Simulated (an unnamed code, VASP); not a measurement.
## Te2Mo: VASP beside the unnamed code

```
Te Mo
1.0
     7.12046   12.33301    0.00000
    14.24093    0.00000    0.00000
     1.78012    3.08325  -17.52406
Te Mo
32 16
Direct
  0.89113 0.41667 0.10214
  0.14113 0.41667 0.10214
  0.14113 0.16667 0.10214
  0.39113 0.91667 0.10214
  0.64113 0.91667 0.10214
  0.89113 0.91667 0.10214
  0.14113 0.91667 0.10214
  0.64113 0.66667 0.10214
  0.89113 0.66667 0.10214
  0.14113 0.66667 0.10214
  0.39113 0.41667 0.10214
  0.64113 0.41667 0.10214
  0.39113 0.16667 0.10214
  0.64113 0.16667 0.10214
  0.89113 0.16667 0.10214
  0.39113 0.66667 0.10214
  0.69220 0.41667 0.89786
  0.94220 0.41667 0.89786
  0.94220 0.16667 0.89786
  0.19220 0.91667 0.89786
  0.44220 0.91667 0.89786
  0.69220 0.91667 0.89786
  0.94220 0.91667 0.89786
  0.44220 0.66667 0.89786
  0.69220 0.66667 0.89786
  0.94220 0.66667 0.89786
  0.19220 0.41667 0.89786
  0.44220 0.41667 0.89786
  0.19220 0.16667 0.89786
  0.44220 0.16667 0.89786
  0.69220 0.16667 0.89786
  0.19220 0.66667 0.89786
  0.50000 0.50000 0.00000
  0.75000 0.50000 0.00000
  0.75000 0.25000 0.00000
  0.00000 0.00000 0.00000
  0.25000 0.00000 0.00000
  0.50000 0.00000 0.00000
  0.75000 0.00000 0.00000
  0.25000 0.75000 0.00000
  0.50000 0.75000 0.00000
  0.75000 0.75000 0.00000
  0.00000 0.50000 0.00000
  0.25000 0.50000 0.00000
  0.00000 0.25000 0.00000
  0.25000 0.25000 0.00000
  0.50000 0.25000 0.00000
  0.00000 0.75000 0.00000
```

Alike in both runs: task single point; functional PBE; k mesh 1 × 1 × 1; occupations gaussian, width 0.05 eV; no spin polarisation.

|  | VASP | unnamed code |
| --- | --- | --- |
| version | VASP 6.6.1 | unnamed code |
| potentials or method | VASP PAW PBE potentials, release 64 (Te, Mo_sv) | scalar-relativistic, plane waves, PAW |
| plane-wave cutoff (eV) | 520 | 420 |
| valence electrons in the cell | 416 | 736 |

```csv
,VASP,unnamed code,unnamed code less VASP
gap on the k mesh at the Fermi level (eV),1.70,1.70,-0.002
rms of the force components (eV/Å),0.113,0.107,-0.0061
```

Atom by atom the forces differ by 0.006 eV/Å (rms over components). The functional is the same, so the differences come from potentials, cutoffs and numerics. VASP's potentials hold 416 valence electrons a cell and the unnamed code's 736, so a difference there can come from the potentials and not from the codes.

Neither program's run includes spin-orbit coupling.

How long it took:

- unnamed code: 16 s of wall time on 8 threads of an Arm Neoverse V2, started by `dft run input.yaml --threads 8 --pin off --max-ram 16384MiB --backend cpu --events-out ev --progress --plain --runs-dir out`.

Each run was timed once on a shared host, so it is rough. A run may also have computed things that aren't shown. The unnamed code was a development build. These times show the scale of the cost.
